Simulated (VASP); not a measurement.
# BP in VASP: further runs, part 2 of 2

VASP 6.6.1. The steps go on from the part before.

### 4 Single point, PBE (shear xy strain +1.5%)

Contents of INCAR:

```
PREC = Accurate
ENCUT = 520
EDIFF = 1E-6
ISMEAR = -1
SIGMA = 0.02
LREAL = False
LASPH = True
NELM = 60
ALGO = Normal
ISIF = 2
LWAVE = False
LCHARG = False
GGA = PE
NBANDS = 11
```

Contents of KPOINTS:

```
regular mesh
0
Gamma
  10 10 10
```

Contents of POSCAR:

```
BP
1.0
    0.0170123676      2.2683156840      2.2683156840
    2.2683156840      0.0170123676      2.2683156840
    2.2853280516      2.2853280516      0.0000000000
B P
1 1
Direct
    0.0005778861      0.0005778861     -0.0005778861
    0.2494221139      0.2494221139      0.2505778861
```

Potentials or basis: VASP PAW PBE potentials, release 64 (B, P).

Run with:

```console
> cat potpaw_PBE.64/B/POTCAR potpaw_PBE.64/P/POTCAR > POTCAR
> mpirun -np 1 vasp_std > vasp.out
```

OUTCAR:

```text
PREC = Accurate
   ENCUT = 520
   EDIFF = 1E-6
   ISMEAR = -1
   LREAL = False
   LASPH = True
   NELM = 60
   ISIF = 2
   GGA = PE

 ion  position               nearest neighbor table
   1  0.001  0.001  0.999-   2 1.96   2 1.96   2 1.97   2 1.97
   2  0.249  0.249  0.251-   1 1.96   1 1.96   1 1.97   1 1.97

  LATTYP: Found a body centered orthorhombic cell.
 ALAT       =     3.1838236831
 B/A-ratio  =     1.0151133501
 C/A-ratio  =     1.4249003147

  Lattice vectors:

 A1 = (   2.2683156840,   0.0170123676,  -2.2683156840)
 A2 = (  -2.2683156840,  -0.0170123676,  -2.2683156840)
 A3 = (   0.0170123676,   2.2683156840,   2.2683156840)

Analysis of symmetry for initial positions (statically):
=====================================================================
 Subroutine PRICEL returns:
 Original cell was already a primitive cell.

 Routine SETGRP: Setting up the symmetry group for a
 body centered orthorhombic supercell.

 Subroutine GETGRP returns: Found  4 space group operations
 (whereof  4 operations were pure point group operations)
 out of a pool of  8 trial point group operations.

The static configuration has the point symmetry C_2v.

[... 163 lines left out ...]
 fundamental gap:      1.1578477658
 Fermi energy:         7.8720283766

 k-point     1 :       0.0000    0.0000    0.0000
  band No.  band energies     occupation
      1      -8.0251      2.00000
      2       7.3851      2.00000
      3       7.4414      2.00000
      4       7.5058      2.00000
      5      10.7212      0.00000
      6      10.8366      0.00000
      7      10.9737      0.00000
      8      14.8440      0.00000
      9      18.9675      0.00000
     10      19.5748      0.00000
     11      19.5795      0.00000
[... 309 lines left out ...]
 k-point    24 :       0.4000    0.3000    0.0000
  band No.  band energies     occupation
      1      -5.0801      2.00000
      2       1.3055      2.00000
      3       3.4631      2.00000
      4       3.8108      2.00000
      5       9.1929      0.00000
      6      11.1615      0.00000
      7      16.9150      0.00000
      8      16.9418      0.00000
      9      21.4464      0.00000
     10      22.7008      0.00000
     11      24.5004      0.00000

 [... further k-points ...]
[... 5 lines left out ...]
  --------------------------------------------------------------------------------------
  -------------------------------------------------------------------------------------
  Total        0.1590314      0.1590314      0.1523552     -0.4142041      0.0000000      0.0000000
  in kB       10.9163513     10.9163513     10.4580741    -28.4320983      0.0000000      0.0000000
  external PRESSURE =      10.7635922 kB  Pullay stress =       0.0000000 kB

 VOLUME and BASIS-vectors are now :
 -----------------------------------------------------------------------------
  energy-cutoff  :      520.00
  volume of cell :       23.34
      direct lattice vectors                 reciprocal lattice vectors
     0.017012368  2.268315684  2.268315684    -0.222093574  0.222093574  0.220427872
     2.268315684  0.017012368  2.268315684     0.222093574 -0.222093574  0.220427872
     2.285328052  2.285328052  0.000000000     0.218786970  0.218786970 -0.220427872

 POSITION                                       TOTAL-FORCE (eV/Angst)
 -----------------------------------------------------------------------------------
      2.28533      2.28533      0.00262         0.000000      0.000000      0.010014
      1.14266      1.14266      1.13154        -0.000000     -0.000000     -0.010014
 -----------------------------------------------------------------------------------
    total drift:                                0.000000      0.000000      0.000001

  FREE ENERGIE OF THE ION-ELECTRON SYSTEM (eV)
  ---------------------------------------------------
  free  energy   TOTEN  =       -12.9272612112 eV

  energy  without entropy=      -12.9272612112  energy(sigma->0) =      -12.92726121
```

Wall time 10 s (1 thread of Intel Xeon 6975P-C (Granite Rapids), shared host); peak memory 0.16 GiB.

What came out:

| Item | Value |
| --- | --- |
| Free energy | -12.9273 eV |
| Pressure | 1.1 GPa |
| Largest force | 0.010 eV/Å |
| Band gap on the k mesh | 1.16 eV (least direct gap 3.22 eV) |

Forces on the atoms (eV/Å):
```
B    0.000  0.000  0.010
P    0.000  0.000 -0.010
```

Stress tensor (GPa, compression positive):
```
 1.09 -2.84  0.00
-2.84  1.09  0.00
 0.00  0.00  1.05
```

Caveat: the cell differs from its parent crystal (shear xy strain +1.5%). A k mesh can miss the band edges.

### 5 Single point, r2SCAN (strain along [111] +5.0%)

Contents of POSCAR:

```
BP
1.0
    0.0756105228      2.3439262068      2.3439262068
    2.3439262068      0.0756105228      2.3439262068
    2.3439262068      2.3439262068      0.0756105228
B P
1 1
Direct
    0.0007084721      0.0007084721      0.0007084721
    0.2492915279      0.2492915279      0.2492915279
```

Contents of INCAR.step1:

```
PREC     = Accurate       # precision mode
ENCUT    = 520            # plane-wave cutoff, eV
ISMEAR   = 0              # smearing method
SIGMA    = 0.01           # smearing width, eV
LREAL    = F              # projectors in reciprocal space
LASPH    = T              # aspherical terms in the spheres
NELM     = 100            # most SCF steps
NBANDS   = 11             # bands
GGA      = PE             # functional
ALGO     = Normal         # electronic algorithm
EDIFF    = 1E-4           # SCF threshold, eV
LWAVE    = T              # write WAVECAR
LCHARG   = F              # write CHGCAR
```

Contents of INCAR.step2:

```
PREC     = Accurate       # precision mode
ENCUT    = 520            # plane-wave cutoff, eV
EDIFF    = 1E-6           # SCF threshold, eV
ISMEAR   = 0              # smearing method
SIGMA    = 0.01           # smearing width, eV
LREAL    = F              # projectors in reciprocal space
LASPH    = T              # aspherical terms in the spheres
NELM     = 100            # most SCF steps
ALGO     = Normal         # electronic algorithm
ISIF     = 2              # what is computed and relaxed
LWAVE    = F              # write WAVECAR
LCHARG   = F              # write CHGCAR
METAGGA  = R2SCAN         # meta-GGA
LMIXTAU  = T            
NBANDS   = 11             # bands
ISTART   = 1
```

KPOINTS is that of step 4.

Run with:

```console
> cat potpaw_PBE.64/B/POTCAR potpaw_PBE.64/P/POTCAR > POTCAR
> cp INCAR.step1 INCAR
> mpirun -np 1 vasp_std > vasp.out
> cp INCAR.step2 INCAR
> mpirun -np 1 vasp_std > vasp.out
```

Run time: 59 s. Hardware: 1 thread of Intel Xeon 6975P-C (Granite Rapids), shared host; peak memory 0.17 GiB.

The run converged. Its results:

| Item | Value |
| --- | --- |
| Free energy | -17.2368 eV |
| Pressure | -7.7 GPa |
| Largest force | 0.006 eV/Å |
| Band gap on the k mesh | 1.33 eV (least direct gap 2.76 eV) |

Forces in eV/Å, atoms in the order of the input:
```
B   -0.003 -0.003 -0.003
P    0.003  0.003  0.003
```

Stress tensor (GPa, compression positive):
```
-7.65 -5.76 -5.76
-5.76 -7.65 -5.76
-5.76 -5.76 -7.65
```

Levels at points of the mesh, in eV from the valence-band top:
```
           k point  band 2  band 3  band 4  band 5  band 6  band 7
(0.00, 0.00, 0.00)   -0.33    0.00    0.00    2.76    3.77    3.77
(0.50, 0.00, 0.00)   -9.26   -2.04   -1.98    3.43    4.62    5.10
(0.50, 0.50, 0.00)   -8.98   -4.50   -4.02    1.33    2.06   12.29
(0.50, 0.50, 0.50)   -9.25   -1.57   -1.57    4.43    5.14    5.14
```

Caveat: the cell differs from its parent crystal (strain along [111] +5.0%); the cell stands under tension; the PAW data sets were made with another functional, which shifts forces and pressure a little. A k mesh can miss the band edges.

### 6 The runs side by side

```tsv
level	cell	smearing	gap on the mesh (eV)	pressure (GPa)	largest force (eV/Å)
PBE	a = 3.246 Å, angles 62.5°, 2 atoms, atomic positions A	fermi-dirac 0.02 eV	1.08	-11.1	0.04
r2SCAN	a = 3.171, b = 3.171, c = 3.080 Å, angles 61.0, 61.0, 58.1°, 2 atoms, atomic positions B	gaussian 0.01 eV	0.89	11.9	-
PBE	a = 3.208, b = 3.208, c = 3.232 Å, angles 59.8, 59.8, 59.5°, 2 atoms, atomic positions B	fermi-dirac 0.02 eV	1.16	1.1	0.01
r2SCAN	a = 3.316 Å, angles 57.9°, 2 atoms, atomic positions B	gaussian 0.01 eV	1.33	-7.7	0.01
```

Alike in all rows: task single point; potentials or basis VASP PAW PBE potentials, release 64 (B, P); no spin polarisation; k mesh 10 × 10 × 10; cutoff (eV) 520.

Caveats: the cell stands under tension (at least some runs); the PAW data sets were made with another functional, which shifts forces and pressure a little (at least some runs); the cell stands under pressure (at least some runs).

Absolute energies hang on the potentials; compare differences alone.
